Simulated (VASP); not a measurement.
Runs of VASP 6.6.1 on Cr. The structure is that of space group P6_3/mmc (No. 194), or close to it. The cells are those of the table. 

```tsv
task	cell	k mesh	cutoff (eV)	gap on the mesh (eV)	pressure (GPa)
single point	a = 2.508, b = 2.508, c = 4.528 Å, angles 90.0, 90.0, 120.0°, 2 atoms	14 × 14 × 8	520	none	-0.1
single point	a = 2.573, b = 2.573, c = 4.645 Å, angles 90.0, 90.0, 120.0°, 2 atoms	16 × 16 × 8	520	none	-14.0
single point	a = 2.474, b = 2.474, c = 4.466 Å, angles 90.0, 90.0, 120.0°, 2 atoms	16 × 16 × 8	520	none	9.4
relaxation of cell and atoms	relaxed from a = 2.569, b = 2.569, c = 4.196 Å, angles 90.0, 90.0, 120.0°, 2 atoms	14 × 14 × 8	600	none	0.0
single point	a = 2.508, b = 2.508, c = 4.528 Å, angles 90.0, 90.0, 120.0°, 2 atoms	16 × 16 × 8	520	none	-0.1
single point	a = 2.605, b = 2.605, c = 4.702 Å, angles 90.0, 90.0, 120.0°, 2 atoms	16 × 16 × 8	520	none	(a)
single point	a = 2.541, b = 2.541, c = 4.587 Å, angles 90.0, 90.0, 120.0°, 2 atoms	16 × 16 × 8	520	none	-7.8
```

Alike in all rows: level BLYP; potentials or basis VASP PAW PBE potentials, release 64 (Cr_pv); no spin polarisation; smearing fermi-dirac 0.1 eV.

Problem. Fill in the values left out.

Solution. (a) -19.0.

Caveats: the PAW data sets were made with another functional, which shifts forces and pressure a little; the run has no spin polarisation.

A gap of «none» marks levels without a gap at the run's occupations.

Wall time of the runs with 2 atoms in the input: BLYP single point (6 runs), 34 to 50 s each; BLYP cell relaxation, 4.4 min. They ran on one MPI rank of Intel Xeon 6975P-C. Launch command: `mpirun -np 1 vasp_std > vasp.out`. Each time covers all that its run computed. The hosts were shared with other jobs.
